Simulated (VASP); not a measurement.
**Cs2CmCl6: single point with PBE**

The system is Cs2CmCl6.

```xyz
9
Lattice="0.0000 5.6615 5.6615 5.6615 0.0000 5.6615 5.6615 5.6615 0.0000" Properties=species:S:1:pos:R:3 pbc="T T T"
Cs    2.8308    2.8308    2.8308
Cs    8.4923    8.4923    8.4923
Cm    0.0000    0.0000    0.0000
Cl    2.6351    5.6615    5.6615
Cl    8.6879    5.6615    5.6615
Cl    5.6615    2.6351    5.6615
Cl    5.6615    8.6879    5.6615
Cl    5.6615    5.6615    2.6351
Cl    5.6615    5.6615    8.6879
```

```json
{
  "Program": "VASP 6.6.1",
  "Task": "single point",
  "Functional": "PBE",
  "Potentials or basis": "VASP PAW PBE potentials, release 64 (Cs_sv, Cm, Cl)",
  "Cutoff": "500 eV",
  "k mesh": "4 × 4 × 4",
  "Occupations": "gaussian, width 0.05 eV",
  "Spin": "collinear spin",
  "Starting moments": "[0.0, 0.0, 7.04, 0.0, 0.0, 0.0, 0.0, 0.0, 0.0] μB"
}
```

The pressure is -0.8 GPa and the largest force is 0.043 eV/Å. The band gap on the k mesh is zero (filled and empty bands overlap), the net moment is 6.00 μB per cell and the site moments are Cs -0.00; Cm +6.23; Cl -0.06 μB. The valence electrons inside the program's atomic spheres are Cs 6.55; Cm 16.08; Cl 5.12.

Forces on the atoms (eV/Å):
```
Cs   0.000  0.000  0.000
Cs   0.000  0.000  0.000
Cm   0.000  0.000  0.000
Cl  -0.043  0.000  0.000
Cl   0.043  0.000  0.000
Cl   0.000 -0.043  0.000
Cl   0.000  0.043  0.000
Cl   0.000  0.000 -0.043
Cl   0.000  0.000  0.043
```

Levels at points of the mesh, in eV from the Fermi level:
Spin up:
| k point | band 37 | band 38 | band 39 | band 40 | band 41 | band 42 | band 43 | band 44 | band 45 | band 46 |
| --- | --- | --- | --- | --- | --- | --- | --- | --- | --- | --- |
| (0.00, 0.00, 0.00) | -0.58 | -0.54 | -0.54 | -0.54 | 0.06 | 0.06 | 0.06 | 4.78 | 4.93 | 4.93 |
| (0.50, 0.00, 0.00) | -0.68 | -0.68 | -0.64 | -0.51 | -0.26 | 0.04 | 0.04 | 5.04 | 5.10 | 5.10 |
| (0.50, 0.50, 0.00) | -0.65 | -0.65 | -0.65 | -0.55 | -0.19 | -0.03 | -0.03 | 4.99 | 5.30 | 5.30 |
Spin down:
| k point | band 32 | band 33 | band 34 | band 35 | band 36 | band 37 | band 38 | band 39 | band 40 | band 41 |
| --- | --- | --- | --- | --- | --- | --- | --- | --- | --- | --- |
| (0.00, 0.00, 0.00) | -0.96 | -0.96 | -0.58 | -0.58 | -0.58 | 2.41 | 2.52 | 2.52 | 2.52 | 2.65 |
| (0.50, 0.00, 0.00) | -0.98 | -0.98 | -0.73 | -0.73 | -0.68 | 2.41 | 2.51 | 2.51 | 2.54 | 2.58 |
| (0.50, 0.50, 0.00) | -1.00 | -1.00 | -0.86 | -0.86 | -0.59 | 2.42 | 2.51 | 2.51 | 2.52 | 2.59 |

Run time: 17 min on 1 thread of Intel Xeon 8259CL, with other jobs on the host, peak memory 0.82 GiB.

Caveat: the magnetic or orbital state may not be the lowest; spin-orbit coupling is left out, which moves the levels of the heavy elements. With open d or f shells a metallic result of PBE can be an artefact of self-interaction; +U or a hybrid may open a gap.
